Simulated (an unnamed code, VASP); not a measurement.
## Two plane-wave programs on LiCl

```
CELL_PARAMETERS angstrom
0.00000 2.57541 2.57541
2.57541 0.00000 2.57541
2.57541 2.57541 0.00000
ATOMIC_POSITIONS crystal
Li 0.50000 0.50000 0.50000
Cl 0.00000 0.00000 0.00000
```

Alike in both runs: functional PBE; k mesh 8 × 8 × 8; no spin polarisation.

The unnamed code relaxed the structure, and its values are those at the end. VASP's run is a single point on that final structure, the one shown.

```csv
,VASP,unnamed code
version,VASP 6.6.1,unnamed code
potentials or method,"VASP PAW PBE potentials, release 64 (Li_sv, Cl)","scalar-relativistic, plane waves, PAW"
plane-wave cutoff (eV),750,420
occupations,"gaussian, width 0.01 eV",fixed
valence electrons in the cell,10,10
```

The unnamed code gave:

* gap on the k mesh at the Fermi level (eV): 6.26
* least direct gap on the mesh (eV): 6.26
* pressure (GPa): 0.0

Q: What did VASP give for the same quantities?

A: gap on the k mesh at the Fermi level (eV): 6.26; least direct gap on the mesh (eV): 6.26; pressure (GPa): -0.1.

How long it took:

- unnamed code: 1.8 s of wall time on 1 thread of an Arm Neoverse V1, started by `dft run input.yaml --threads 1 --pin off --max-ram 2560MiB --backend cpu --events-out ev --progress --plain --runs-dir out`.

Each time is that of a single run on a shared host, so it is rough. The unnamed code's time covers its whole relaxation, of 2 steps. The unnamed code was a development build.
